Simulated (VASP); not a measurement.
# NbP2 (I4_1/amd) in VASP: single point with PBE

Aim: the single point of NbP2 with PBE.

Everything below comes from runs of VASP 6.6.1. Logs are shortened: lines on timing, memory, paths and dates and some standing lists are left out, and cuts for length are marked.

### 1 The cell of the first run

The structure is tetragonal, space group I4_1/amd (No. 141). The conventional cell has a = 3.223 Å, b = 3.223 Å, c = 18.660 Å, α = 90.00°, β = 90.00°, γ = 90.00°. Nb (site symmetry -4m2) has 8 P at 2.62 Å and 4 Nb at 3.22 Å within 3.5 Å. P (site symmetry 2mm) has 7 P at 2.60 to 3.22 Å and 4 Nb at 2.62 Å within 3.4 Å.

### 2 Single point, PBE

INCAR

```
SYSTEM = NbP2
ALGO = Normal
EDIFF = 1E-6
ENCUT = 520
GGA = PE
ISIF = 2
ISMEAR = 0
LASPH = .True.
LCHARG = .False.
LREAL = .False.
LWAVE = .False.
NBANDS = 32
NELM = 80
PREC = Accurate
SIGMA = 0.1
```

KPOINTS

```
k-points
0
Gamma
  6 6 6
  0 0 0
```

POSCAR

```
NbP2
1.0
   -1.6116536516      1.6116536516      9.3298011355
    1.6116536516     -1.6116536516      9.3298011355
    1.6116536516      1.6116536516     -9.3298011355
Nb P
2 4
Direct
    0.0000000000      0.0000000000      0.0000000000
    0.7500000000      0.2500000000      0.5000000000
    0.4303102774      0.4303102774      0.0000000000
    0.1803102774      0.6803102774      0.5000000000
    0.3196897226      0.8196897226      0.5000000000
    0.5696897226      0.5696897226      0.0000000000
```

Potentials or basis: VASP PAW PBE potentials, release 64 (Nb_sv, P).

Run with:

```bash
$ cat potpaw_PBE.64/Nb_sv/POTCAR potpaw_PBE.64/P/POTCAR > POTCAR
$ mpirun -np 1 vasp_std > vasp.out
```

OUTCAR:

```text
SYSTEM = NbP2
   EDIFF = 1E-6
   ENCUT = 520
   GGA = PE
   ISIF = 2
   ISMEAR = 0
   LASPH = .True.
   LREAL = .False.
   NELM = 80
   PREC = Accurate

 ion  position               nearest neighbor table
   1  0.000  0.000  0.000-   6 2.62   6 2.62   6 2.62   3 2.62   6 2.62   3 2.62   3 2.62   3 2.62

   2  0.750  0.250  0.500-   5 2.62   5 2.62   5 2.62   4 2.62   5 2.62   4 2.62   4 2.62   4 2.62

   3  0.430  0.430  0.000-   6 2.60   5 2.62   5 2.62   1 2.62   1 2.62   1 2.62   1 2.62
   4  0.180  0.680  0.500-   5 2.60   6 2.62   6 2.62   2 2.62   2 2.62   2 2.62   2 2.62
   5  0.320  0.820  0.500-   4 2.60   3 2.62   3 2.62   2 2.62   2 2.62   2 2.62   2 2.62
   6  0.570  0.570  0.000-   3 2.60   4 2.62   4 2.62   1 2.62   1 2.62   1 2.62   1 2.62

  LATTYP: Found a body centered tetragonal cell.
 ALAT       =     3.2233073032
 C/A-ratio  =     5.7889616210

  Lattice vectors:

 A1 = (  -1.6116536516,   1.6116536516,   9.3298011355)
 A2 = (   1.6116536516,  -1.6116536516,   9.3298011355)
 A3 = (   1.6116536516,   1.6116536516,  -9.3298011355)

Analysis of symmetry for initial positions (statically):
=====================================================================
 Subroutine PRICEL returns:
 Original cell was already a primitive cell.

 Routine SETGRP: Setting up the symmetry group for a
 body centered tetragonal supercell.

 Subroutine GETGRP returns: Found 16 space group operations
 (whereof  8 operations were pure point group operations)
 out of a pool of 16 trial point group operations.

The static configuration has the point symmetry D_2d.
 The point group associated with its full space group is D_4h.

Analysis of symmetry for dynamics (positions and initial velocities):
=====================================================================
 Subroutine PRICEL returns:
 Original cell was already a primitive cell.

 Routine SETGRP: Setting up the symmetry group for a
 body centered tetragonal supercell.

 Subroutine GETGRP returns: Found 16 space group operations
 (whereof  8 operations were pure point group operations)
 out of a pool of 16 trial point group operations.

The dynamic configuration has the point symmetry D_2d.
 The point group associated with its full space group is D_4h.

 Subroutine INISYM returns: Found 16 space group operations
 (whereof  8 operations are pure point group operations),
 and found     1 'primitive' translations

----------------------------------------------------------------------------------------

                                     Primitive cell

  volume of cell :      96.9339

  direct lattice vectors                    reciprocal lattice vectors
    -1.611653652  1.611653652  9.329801136     0.000000000  0.310240354  0.053591710
     1.611653652 -1.611653652  9.329801136     0.310240354  0.000000000  0.053591710
     1.611653652  1.611653652 -9.329801136     0.310240354  0.310240354  0.000000000

  length of vectors
     9.604168065  9.604168065  9.604168065     0.314835114  0.314835114  0.438746117

  position of ions in fractional coordinates (direct lattice)
     0.000000000  0.000000000  0.000000000
     0.750000000  0.250000000  0.500000000
     0.430310277  0.430310277  0.000000000
     0.180310277  0.680310277  0.500000000
     0.319689723  0.819689723  0.500000000
     0.569689723  0.569689723  0.000000000

  ion indices of the primitive-cell ions
   primitive index   ion index
                 1           1
                 2           2
                 3           3
                 4           4
                 5           5
                 6           6

----------------------------------------------------------------------------------------

 KPOINTS: k-points

Automatic generation of k-mesh.
 Grid dimensions read from file:
 generate k-points for:    6    6    6

 Generating k-lattice:

  Cartesian coordinates                     Fractional coordinates (reciprocal lattice)
     0.000000000  0.051706726  0.008931952     0.166666667  0.000000000  0.000000000
     0.051706726  0.000000000  0.008931952     0.000000000  0.166666667  0.000000000
     0.051706726  0.051706726  0.000000000     0.000000000  0.000000000  0.166666667

  Length of vectors
     0.052472519  0.052472519  0.073124353

  Shift w.r.t. Gamma in fractional coordinates (k-lattice)
     0.000000000  0.000000000  0.000000000

 Subroutine IBZKPT returns following result:
 ===========================================

 Found     30 irreducible k-points:

 Following reciprocal coordinates:
            Coordinates               Weight
  0.000000  0.000000  0.000000      1.000000
  0.166667  0.000000  0.000000      8.000000
  0.333333  0.000000 -0.000000      8.000000
  0.500000  0.000000  0.000000      4.000000
  0.166667  0.166667  0.000000      8.000000
  0.333333  0.166667  0.000000     16.000000
[... 16 lines left out ...]
 -0.333333 -0.333333  0.166667      8.000000
 -0.166667 -0.333333  0.166667      8.000000
 [... further k-points ...]
   k-points           NKPTS =     30   k-points in BZ     NKDIM =     30   number of bands    NBANDS=     32
   number of dos      NEDOS =    301   number of ions     NIONS =      6
   total plane-waves  NPLWV = 373248
   dimension x,y,z NGX =    72 NGY =   72 NGZ =   72
   dimension x,y,z NGXF=   144 NGYF=  144 NGZF=  144
   ions per type =               2   4
   NGX,Y,Z   is equivalent  to a cutoff of  12.46, 12.46, 12.46 a.u.
   NGXF,Y,Z  is equivalent  to a cutoff of  24.93, 24.93, 24.93 a.u.
 SYSTEM =  NbP2
   PREC   = accura    normal or accurate (medium, high low for compatibility)
   ISTART =      0    job   : 0-new  1-cont  2-samecut
   ICHARG =      2    charge: 1-file 2-atom 10-const
   ISPIN  =      1    spin polarized calculation?
   LNONCOLLINEAR =      F non collinear calculations
   LSORBIT =      F    spin-orbit coupling
   LASPH  =      T    aspherical Exc in radial PAW
   ENCUT  =  520.0 eV  38.22 Ry    6.18 a.u.  17.86 17.86 17.86*2*pi/ulx,y,z
   NELM   =     80;   NELMIN=  2; NELMDL= -5     # of ELM steps
   EDIFF  = 0.1E-05   stopping-criterion for ELM
   LREAL  =      F    real-space projection
   EDIFFG = 0.1E-04   stopping-criterion for IOM
   NSW    =      0    number of steps for IOM
   IBRION =     -1    ionic relax: 0-MD 1-quasi-New 2-CG
   NFREE  =      0    steps in history (QN), initial steepest desc. (CG)
   ISIF   =      2    stress and relaxation
   ISYM   =      2    0-nonsym 1-usesym 2-fastsym
   POTIM  = 0.5000    time-step for ionic-motion
   TEBEG  =    0.0;   TEEND  =   0.0 temperature during run
   PSTRESS=    0.0 pullay stress
   NELECT =      46.0000    total number of electrons
   NUPDOWN=      -1.0000    fix difference up-down
   EMIN   =  10.00;   EMAX   =-10.00  energy-range for DOS
   EFERMI =   0.00;   METHOD = LEGACY
   ISMEAR =     0;   SIGMA  =   0.10  broadening in eV -4-tet -1-fermi 0-gaus
   EFERMI_NEDOS =   21; number of points for ismear=-14 and -15
   IALGO  =     38    algorithm
   IMIX   =      4    mixing-type and parameters
     AMIX     =   0.40;   BMIX     =  1.00
     AMIX_MAG =   1.60;   BMIX_MAG =  1.00
  volume/ion in A,a.u.               =      16.16       109.02
  Fermi-wavevector in a.u.,A,eV,Ry     =   1.276935  2.413058 22.185161  1.630563
  Thomas-Fermi vector in A             =   2.409563
   LORBIT       =      0    0 simple, 1 ext, 2 COOP (PROOUT), +10 PAW based schemes
   GGA     = PE    functional components
   LHFCALC =     F    Hartree Fock is set to
   AEXX    =    0.0000 exact exchange contribution
   IVDW    =     0    specifies the selected vdW correction
   LEPSILON=     F    determine dielectric tensor
   LRPA    =     F    only Hartree local field effects (RPA)
 non-spin polarized calculation
 Gauss-broadening in eV      SIGMA  =   0.10
  energy-cutoff  :      520.00
  volume of cell :       96.93
 maximum number of plane-waves:      2639
   NGX = 35   NGY = 35   NGZ = 35

 number of electron      46.0000002 magnetization

 Free energy of the ion-electron system (eV)
  ---------------------------------------------------
  ext. energy  EPLUGINS =         0.00000000
  ---------------------------------------------------
  free energy    TOTEN  =       -43.62534929 eV

  energy without entropy =      -43.60097994  energy(sigma->0) =      -43.61316462

 E-fermi :   9.8348     XC(G=0): -11.5622

 val. band max:        9.8212594632   @ k =  -0.3333   0.3333   0.0000
 cond. band min:       9.8388357579   @ k =   0.3333   0.1667   0.1667
 fundamental gap:      0.0175762947
 Fermi energy:         9.8347938667

 k-point     1 :       0.0000    0.0000    0.0000
  band No.  band energies     occupation
      1     -45.1960      2.00000
      2     -45.1959      2.00000
      3     -21.3457      2.00000
      4     -21.3388      2.00000
      5     -21.1451      2.00000
      6     -21.1451      2.00000
[... 24 lines left out ...]
     31      14.7343      0.00000
     32      14.7344      0.00000

 k-point     2 :       0.1667    0.0000    0.0000
  band No.  band energies     occupation
      1     -45.1890      2.00000
      2     -45.1889      2.00000
      3     -21.3327      2.00000
      4     -21.3268      2.00000
      5     -21.2416      2.00000
      6     -21.2413      2.00000
[... 24 lines left out ...]
     31      14.0713      0.00000
     32      14.3227      0.00000

 k-point     3 :       0.3333    0.0000   -0.0000
  band No.  band energies     occupation
      1     -45.1749      2.00000
      2     -45.1749      2.00000
      3     -21.4296      2.00000
      4     -21.4289      2.00000
      5     -21.3064      2.00000
      6     -21.3027      2.00000
[... 24 lines left out ...]
     31      14.0138      0.00000
     32      14.0584      0.00000

 k-point     4 :       0.5000    0.0000    0.0000
  band No.  band energies     occupation
      1     -45.1679      2.00000
      2     -45.1678      2.00000
      3     -21.5213      2.00000
      4     -21.5205      2.00000
      5     -21.2930      2.00000
      6     -21.2908      2.00000
[... 24 lines left out ...]
     31      14.3468      0.00000
     32      14.6518      0.00000

 k-point     5 :       0.1667    0.1667    0.0000
  band No.  band energies     occupation
      1     -45.1820      2.00000
      2     -45.1820      2.00000
      3     -21.3200      2.00000
      4     -21.3154      2.00000
      5     -21.2369      2.00000
      6     -21.2366      2.00000
[... 584 lines left out ...]
     31      14.2336      0.00000
     32      14.7805      0.00000

 k-point    22 :      -0.1667    0.5000    0.1667
  band No.  band energies     occupation
      1     -45.1749      2.00000
      2     -45.1749      2.00000
      3     -21.4296      2.00000
      4     -21.4289      2.00000
      5     -21.3056      2.00000
      6     -21.3035      2.00000
[... 24 lines left out ...]
     31      13.6571      0.00000
     32      14.3515      0.00000

 k-point    23 :      -0.3333   -0.3333    0.1667
  band No.  band energies     occupation
      1     -45.1820      2.00000
      2     -45.1820      2.00000
      3     -21.3191      2.00000
      4     -21.3164      2.00000
      5     -21.2368      2.00000
      6     -21.2366      2.00000
[... 24 lines left out ...]
     31      14.0265      0.00000
     32      14.7379      0.00000

 k-point    24 :      -0.1667   -0.3333    0.1667
  band No.  band energies     occupation
      1     -45.1890      2.00000
      2     -45.1889      2.00000
      3     -21.3319      2.00000
      4     -21.3276      2.00000
      5     -21.2416      2.00000
      6     -21.2412      2.00000
[... 24 lines left out ...]
     31      14.0719      0.00000
     32      14.2497      0.00000

 [... further k-points ...]
[... 5 lines left out ...]
  --------------------------------------------------------------------------------------
  -------------------------------------------------------------------------------------
  Total       -0.0083817     -0.0083817     -0.3489792      0.0000000      0.0000000      0.0000000
  in kB       -0.1385381     -0.1385381     -5.7681206      0.0000000      0.0000000      0.0000000
  external PRESSURE =      -2.0150656 kB  Pullay stress =       0.0000000 kB

 VOLUME and BASIS-vectors are now :
 -----------------------------------------------------------------------------
  energy-cutoff  :      520.00
  volume of cell :       96.93
      direct lattice vectors                 reciprocal lattice vectors
    -1.611653652  1.611653652  9.329801136     0.000000000  0.310240354  0.053591710
     1.611653652 -1.611653652  9.329801136     0.310240354  0.000000000  0.053591710
     1.611653652  1.611653652 -9.329801136     0.310240354  0.310240354  0.000000000

 POSITION                                       TOTAL-FORCE (eV/Angst)
 -----------------------------------------------------------------------------------
      0.00000      0.00000      0.00000         0.000000      0.000000     -0.000000
      0.00000      1.61165      4.66490         0.000000      0.000000     -0.000000
      0.00000      0.00000      8.02942        -0.000000      0.000000      0.054628
      1.61165     -0.00000      3.36452         0.000000     -0.000000      0.054628
      1.61165      0.00000      5.96528         0.000000     -0.000000     -0.054628
      0.00000      0.00000     10.63018        -0.000000      0.000000     -0.054628
 -----------------------------------------------------------------------------------
    total drift:                                0.000000      0.000000     -0.000000

  FREE ENERGIE OF THE ION-ELECTRON SYSTEM (eV)
  ---------------------------------------------------
  free  energy   TOTEN  =       -43.6253492946 eV

  energy  without entropy=      -43.6009799391  energy(sigma->0) =      -43.61316462
```

It took 6.7 min on 1 thread of Intel Xeon 6975P-C (Granite Rapids), shared host; peak memory 0.68 GiB.

What came out:

| Item | Value |
| --- | --- |
| Free energy | -43.6253 eV |
| Pressure | -0.2 GPa |
| Largest force | 0.055 eV/Å |
| Band gap on the k mesh | zero (band 23 reaches 10.63 eV, above the bottom of band 24 at 9.63 eV) |

Forces in eV/Å, atoms in the order of the input:
```
Nb   0.000  0.000  0.000
Nb   0.000  0.000  0.000
P    0.000  0.000  0.055
P    0.000  0.000  0.055
P    0.000  0.000 -0.055
P    0.000  0.000 -0.055
```

Levels at points of the mesh, in eV from the Fermi level:
| k point | band 20 | band 21 | band 22 | band 23 | band 24 | band 25 | band 26 | band 27 |
| --- | --- | --- | --- | --- | --- | --- | --- | --- |
| (0.00, 0.00, 0.00) | -1.62 | -0.29 | 0.06 | 0.06 | 0.24 | 0.24 | 1.34 | 1.40 |
| (0.50, 0.00, 0.00) | -2.34 | -0.65 | 0.25 | 0.63 | 0.67 | 0.72 | 1.02 | 1.61 |
| (0.50, 0.50, 0.00) | -3.77 | -1.79 | -1.79 | 0.04 | 0.04 | 1.77 | 1.77 | 3.07 |
| (0.50, 0.50, 0.50) | -0.91 | -0.91 | -0.91 | 0.79 | 0.79 | 1.10 | 1.10 | 1.41 |

Caveat: the k points lie up to 0.46 Å⁻¹ apart.
